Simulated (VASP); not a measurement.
Set up this calculation in VASP 6.6.1, as the native input.

| Property | Result |
| --- | --- |
| Task | relaxation of the atoms |
| Functional | PBE |
| Potentials or basis | VASP PAW PBE potentials, release 64 (N, Ti_sv, Cl) |
| Cutoff | 520 eV |
| k mesh | 9 × 9 × 1 |
| Occupations | gaussian, width 0.1 eV |
| Spin | no spin polarisation |
| Dipole correction | yes |
| Atoms held fixed (from 0) | [0, 1, 2, 3, 4, 5] |
| Further INCAR settings | ALGO = Normal; EDIFF = 1e-06; IBRION = 2; EDIFFG = -0.025; NSW = 36 |
| Atoms held along some axes (from 0) | atom 6 along a and b |

The structure of Ti3N3Cl lies in POSCAR:

```
Ti3N3Cl
1.0
    3.0028555065      0.0000000000      0.0000000000
   -1.5014277533      2.6005491526      0.0000000000
    0.0000000000      0.0000000000     21.5541471875
N Ti Cl
3 3 1
Selective dynamics
Direct
    0.3333333333      0.6666666667      0.1855791354  F F F
    0.0000000000      0.0000000000      0.2993308526  F F F
    0.6666666667      0.3333333333      0.4147299349  F F F
    0.6666666667      0.3333333333      0.2424549940  F F F
    0.3333333333      0.6666666667      0.3575097833  F F F
    0.0000000000      0.0000000000      0.4664599856  F F F
    0.3333333333      0.6666666667      0.5382373927  F F T
```

The input as run:

INCAR

```
SYSTEM = Ti3N3Cl
ALGO = Normal
DIPOL = 0.5 0.5 0.358
EDIFF = 1E-6
EDIFFG = -0.025
ENCUT = 520
GGA = PE
IBRION = 2
IDIPOL = 3
ISIF = 2
ISMEAR = 0
LASPH = .True.
LCHARG = .False.
LDIPOL = .True.
LREAL = .False.
LWAVE = .False.
NELM = 100
NSW = 36
PREC = Accurate
SIGMA = 0.1
```

KPOINTS

```
k-points
0
Gamma
  9 9 1
  0 0 0
```

Potentials or basis: VASP PAW PBE potentials, release 64 (N, Ti_sv, Cl).

Command:

```console
$ cat potpaw_PBE.64/N/POTCAR potpaw_PBE.64/Ti_sv/POTCAR potpaw_PBE.64/Cl/POTCAR > POTCAR
$ mpirun -np 1 vasp_std > vasp.out
```

Results of the run:

The energy gained by relaxing is 36.2 meV/atom and the ionic steps are 3. The band gap on the k mesh is zero (bands 29 and 30 overlap by 0.25 eV).

It took 5.1 min on 1 thread of Intel(R) Xeon(R) Processor (Emerald Rapids), with other jobs on the host, peak memory 0.33 GiB.
